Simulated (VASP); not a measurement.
Write the native input for VASP 6.6.1 that does the following.

```yaml
Task: single point
Functional: PBE
Potentials_or_basis: VASP PAW PBE potentials, release 64 (Mg, C)
Cutoff: 600 eV
k_mesh: 6 × 6 × 6
Occupations: gaussian, width 0.1 eV
Spin: no spin polarisation
Dipole_correction: no
Further_INCAR_settings: ALGO = Normal; EDIFF = 1e-06; NBANDS = 11
```

The structure of Mg2C lies in POSCAR:

```
Mg2C
1.0
    0.0000000000      2.7305525741      2.7305525741
    2.7305525741      0.0000000000      2.7305525741
    2.7305525741      2.7305525741      0.0000000000
Mg C
2 1
Direct
    0.2500000000      0.2500000000      0.2500000000
    0.7500000000      0.7500000000      0.7500000000
    0.0000000000      0.0000000000      0.0000000000
```

The cell was built from a structure type or drawn by symmetry, and may not be a known phase.

These files were run (other wordings do the same):

INCAR

```
PREC = Accurate
ENCUT = 600
EDIFF = 1E-6
ISMEAR = 0
SIGMA = 0.1
LREAL = F
LASPH = T
NELM = 120
ALGO = Normal
ISIF = 2
LWAVE = F
LCHARG = F
GGA = PE
NBANDS = 11
GGA_COMPAT = F
```

KPOINTS

```
Automatic mesh
0
Gamma
  6 6 6
```

Potentials or basis: VASP PAW PBE potentials, release 64 (Mg, C).

Run with:

```sh
$ cat potpaw_PBE.64/Mg/POTCAR potpaw_PBE.64/C/POTCAR > POTCAR
$ mpirun -np 1 vasp_std > vasp.out
```

Results of the run:

| Quantity | Value |
| --- | --- |
| Pressure | -0.3 GPa |
| Band gap on the k mesh | 0.73 eV (least direct gap 1.36 eV) |

Wall time 14 s on 1 thread of Intel Xeon 8259CL, with other jobs on the host, peak memory 0.17 GiB.
